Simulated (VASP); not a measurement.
# Cs3Ga (Pm-3m) in VASP: further runs, part 2 of 2

VASP 6.6.1. The steps go on from the part before.

### 3 Relaxation of cell and atoms, PBE

This run uses another cell than the first one, of 37.62 Å³/atom.

Contents of INCAR:

```
ALGO     = Fast           # electronic algorithm
EDIFF    = 1E-6           # SCF threshold, eV
EDIFFG   = -0.04          # ionic threshold
ENCUT    = 600            # plane-wave cutoff, eV
GGA      = PE             # functional
IBRION   = 2              # ionic algorithm
ISIF     = 3              # what is computed and relaxed
ISMEAR   = 0              # smearing method
LASPH    = T              # aspherical terms in the spheres
LCHARG   = F              # write CHGCAR
LREAL    = F              # projectors in reciprocal space
LWAVE    = F              # write WAVECAR
NELM     = 60             # most SCF steps
NSW      = 90             # ionic steps
PREC     = Accurate       # precision mode
SIGMA    = 0.1            # smearing width, eV
```

Contents of KPOINTS:

```
k-points
0
Gamma
  4 4 4
```

Contents of POSCAR:

```
Cs3Ga
1.0
    5.3187223222      0.0000000000      0.0000000000
    0.0000000000      5.3187223222      0.0000000000
    0.0000000000      0.0000000000      5.3187223222
Cs Ga
3 1
Direct
    0.0000000000      0.5000000000      0.5000000000
    0.5000000000      0.0000000000      0.5000000000
    0.5000000000      0.5000000000      0.0000000000
    0.0000000000      0.0000000000      0.0000000000
```

Potentials or basis: VASP PAW PBE potentials, release 64 (Cs_sv, Ga_d).

On the command line:

```sh
$ cat potpaw_PBE.64/Cs_sv/POTCAR potpaw_PBE.64/Ga_d/POTCAR > POTCAR
$ mpirun -np 1 vasp_std > vasp.out
```

OUTCAR:

```text
EDIFF = 1E-6
   EDIFFG = -0.04
   ENCUT = 600
   GGA = PE
   IBRION = 2
   ISIF = 3
   ISMEAR = 0
   LASPH = T
   LREAL = F
   NELM = 60
   NSW = 90
   PREC = Accurate

 ion  position               nearest neighbor table
   1  0.000  0.500  0.500-
   2  0.500  0.000  0.500-
   3  0.500  0.500  0.000-
   4  0.000  0.000  0.000-

  LATTYP: Found a simple cubic cell.
 ALAT       =     5.3187223222

  Lattice vectors:

 A1 = (   5.3187223222,   0.0000000000,   0.0000000000)
 A2 = (   0.0000000000,   5.3187223222,   0.0000000000)
 A3 = (   0.0000000000,   0.0000000000,   5.3187223222)

Analysis of symmetry for initial positions (statically):
=====================================================================
 Subroutine PRICEL returns:
 Original cell was already a primitive cell.

 Routine SETGRP: Setting up the symmetry group for a
 simple cubic supercell.

 Subroutine GETGRP returns: Found 48 space group operations
 (whereof 48 operations were pure point group operations)
 out of a pool of 48 trial point group operations.

The static configuration has the point symmetry O_h .

Analysis of symmetry for dynamics (positions and initial velocities):
=====================================================================
 Subroutine PRICEL returns:
 Original cell was already a primitive cell.

 Routine SETGRP: Setting up the symmetry group for a
 simple cubic supercell.

 Subroutine GETGRP returns: Found 48 space group operations
 (whereof 48 operations were pure point group operations)
 out of a pool of 48 trial point group operations.

The dynamic configuration has the point symmetry O_h .

 Subroutine INISYM returns: Found 48 space group operations
 (whereof 48 operations are pure point group operations),
[... 89 lines left out ...]
   IBRION =      2    ionic relax: 0-MD 1-quasi-New 2-CG
   NFREE  =      1    steps in history (QN), initial steepest desc. (CG)
   ISIF   =      3    stress and relaxation
   ISYM   =      2    0-nonsym 1-usesym 2-fastsym
   POTIM  = 0.5000    time-step for ionic-motion
   TEBEG  =    0.0;   TEEND  =   0.0 temperature during run
   PSTRESS=    0.0 pullay stress
   NELECT =      40.0000    total number of electrons
   NUPDOWN=      -1.0000    fix difference up-down
   EMIN   =  10.00;   EMAX   =-10.00  energy-range for DOS
   EFERMI =   0.00;   METHOD = LEGACY
   ISMEAR =     0;   SIGMA  =   0.10  broadening in eV -4-tet -1-fermi 0-gaus
   EFERMI_NEDOS =   21; number of points for ismear=-14 and -15
   IALGO  =     68    algorithm
   IMIX   =      4    mixing-type and parameters
     AMIX     =   0.40;   BMIX     =  1.00
     AMIX_MAG =   1.60;   BMIX_MAG =  1.00
  volume/ion in A,a.u.               =      37.62       253.84
  Fermi-wavevector in a.u.,A,eV,Ry     =   1.052659  1.989236 15.076479  1.108090
  Thomas-Fermi vector in A             =   2.187750
   LORBIT       =      0    0 simple, 1 ext, 2 COOP (PROOUT), +10 PAW based schemes
   GGA     = PE    functional components
   LHFCALC =     F    Hartree Fock is set to
   AEXX    =    0.0000 exact exchange contribution
   IVDW    =     0    specifies the selected vdW correction
   LEPSILON=     F    determine dielectric tensor
   LRPA    =     F    only Hartree local field effects (RPA)
 conjugate gradient relaxation of ions
 non-spin polarized calculation
 RMM-DIIS sequential band-by-band and
 Gauss-broadening in eV      SIGMA  =   0.10
  energy-cutoff  :      600.00
  volume of cell :      150.46
 maximum number of plane-waves:      5056
   NGX = 21   NGY = 21   NGZ = 21

--------------------------------------- Ionic step        1  -------------------------------------------

 number of electron      40.0000024 magnetization

 Free energy of the ion-electron system (eV)
  ---------------------------------------------------
  ext. energy  EPLUGINS =         0.00000000
  ---------------------------------------------------
  free energy    TOTEN  =        -3.26715707 eV

  energy without entropy =       -3.23231685  energy(sigma->0) =       -3.24973696

------------------------ aborting loop because EDIFF is reached ----------------------------------------

  FORCE on cell =-STRESS in cart. coord.  units (eV):
  Direction    XX          YY          ZZ          XY          YZ          ZX
  --------------------------------------------------------------------------------------
  -------------------------------------------------------------------------------------
  Total        4.8102937      4.8102937      4.8102937     -0.0000000      0.0000000      0.0000000
  in kB       51.2224359     51.2224359     51.2224359     -0.0000000      0.0000000      0.0000000
  external PRESSURE =      51.2224359 kB  Pullay stress =       0.0000000 kB
[... 177 lines left out ...]
--------------------------------------- Ionic step        6  -------------------------------------------

 number of electron      40.0000053 magnetization

 Free energy of the ion-electron system (eV)
  ---------------------------------------------------
  ext. energy  EPLUGINS =         0.00000000
  ---------------------------------------------------
  free energy    TOTEN  =        -4.45005135 eV

  energy without entropy =       -4.42238347  energy(sigma->0) =       -4.43621741

 E-fermi :   1.4096     XC(G=0):  -6.6856

 val. band max:        1.3741046745   @ k =   0.2500   0.2500   0.2500
 cond. band min:       1.4385635854   @ k =   0.5000   0.5000   0.0000
 fundamental gap:      0.0644589109
 Fermi energy:         1.4096060014

 k-point     1 :       0.0000    0.0000    0.0000
  band No.  band energies     occupation
      1     -22.2536      2.00000
      2     -22.1901      2.00000
      3     -22.1901      2.00000
      4     -13.6731      2.00000
      5     -13.6731      2.00000
      6     -13.6731      2.00000
[... 290 lines left out ...]
  FREE ENERGIE OF THE ION-ELECTRON SYSTEM (eV)
  ---------------------------------------------------
  free  energy   TOTEN  =        -4.4500513510 eV

  energy  without entropy=       -4.4223834719  energy(sigma->0) =       -4.43621741

 reached required accuracy - stopping structural energy minimisation
```

It took 4.4 min on 1 thread of Intel Xeon Platinum 8488C (Sapphire Rapids), shared host; peak memory 0.29 GiB.

What came out:

* Free energy: -4.4501 eV
* Relaxed volume: 67.69 Å³/atom
* Relaxed cell: a = 6.469 Å, b = 6.469 Å, c = 6.469 Å, α = 90.00°, β = 90.00°, γ = 90.00°
* Space group after relaxing (to 0.1 Å): Pm-3m (No. 221)
* Energy gained by relaxing: 295.7 meV/atom
* Ionic steps: 6
* Pressure after relaxing: 0.0 GPa
* Band gap on the k mesh: zero (bands 20 and 21 overlap by 0.64 eV)

The path:
```csv
step,energy change (eV),largest force (eV/Å),pressure (GPa),volume (Å³)
1,0.0000,0.0000,5.12,150.46
2,-0.6372,0.0000,2.59,178.20
3,-1.0915,0.0000,0.72,225.67
4,-1.0430,0.0000,-0.50,344.51
5,-1.1798,0.0000,-0.10,279.40
6,-1.1829,0.0000,0.00,270.77
```

Final structure:
```
Cs Ga
1.0
     6.46943    0.00000    0.00000
     0.00000    6.46943    0.00000
     0.00000    0.00000    6.46943
Cs Ga
3 1
Direct
  0.00000 0.50000 0.50000
  0.50000 0.00000 0.50000
  0.50000 0.50000 0.00000
  0.00000 0.00000 0.00000
```

Caveat: the volume moved by over 15 % at a fixed basis, so the end points are rough; spin-orbit coupling is left out, which moves the levels of the heavy elements.

The gap in the log of VASP goes by the Fermi energy; the results here count the filled bands.